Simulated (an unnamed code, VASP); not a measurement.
WS2: VASP beside the unnamed code

```xyz
6
Lattice="3.1739 0.0000 0.0000 -1.5870 2.7487 0.0000 0.0000 0.0000 12.8084" Properties=species:S:1:pos:R:3 pbc="T T T"
W     0.0000    1.8325    3.2021
W     1.5870    0.9162    9.6063
S     0.0000    1.8325    8.1933
S     1.5870    0.9162    1.7891
S     0.0000    1.8325   11.0194
S     1.5870    0.9162    4.6152
```

Alike in both runs: task single point; functional PBEsol; k mesh 12 × 12 × 2; occupations gaussian, width 0.05 eV; no spin polarisation.

|  | VASP | unnamed code |
| --- | --- | --- |
| version | VASP 6.6.1 | unnamed code |
| potentials or method | VASP PAW PBE potentials, release 64 (W_sv, S) | scalar-relativistic, plane waves, PAW |
| plane-wave cutoff (eV) | 520 | 420 |
| valence electrons in the cell | 52 | 52 |

The unnamed code gave:

* gap on the k mesh at the Fermi level (eV): 0.07
* least direct gap on the mesh (eV): 1.38
* pressure (GPa): 15.7
* traceless stress, the component that is largest in VASP (GPa): 12.44
* rms of the force components (eV/Å): 1.661

Q: Estimate VASP's values.

A: gap on the k mesh at the Fermi level (eV): 0.09; least direct gap on the mesh (eV): 1.38; pressure (GPa): 15.8; traceless stress, the component that is largest in VASP (GPa): 12.46; rms of the force components (eV/Å): 1.671.

VASP's potentials were made for PBE, not for PBEsol, and the unnamed code warns of the same on its side. Atom by atom the forces differ by 0.010 eV/Å (rms over components).

Neither program's run includes spin-orbit coupling.

How long it took:

- unnamed code: 8.4 s of wall time on 2 threads of an Arm Neoverse N1, started by `dft run input.yaml --threads 2 --pin off --max-ram 4096MiB --backend cpu --events-out ev --progress --plain --runs-dir out`.

Each time is that of a single run on a host shared with other jobs, which can slow it. A time includes anything else that the run computed. The unnamed code was a development build. These times show the scale of the cost.
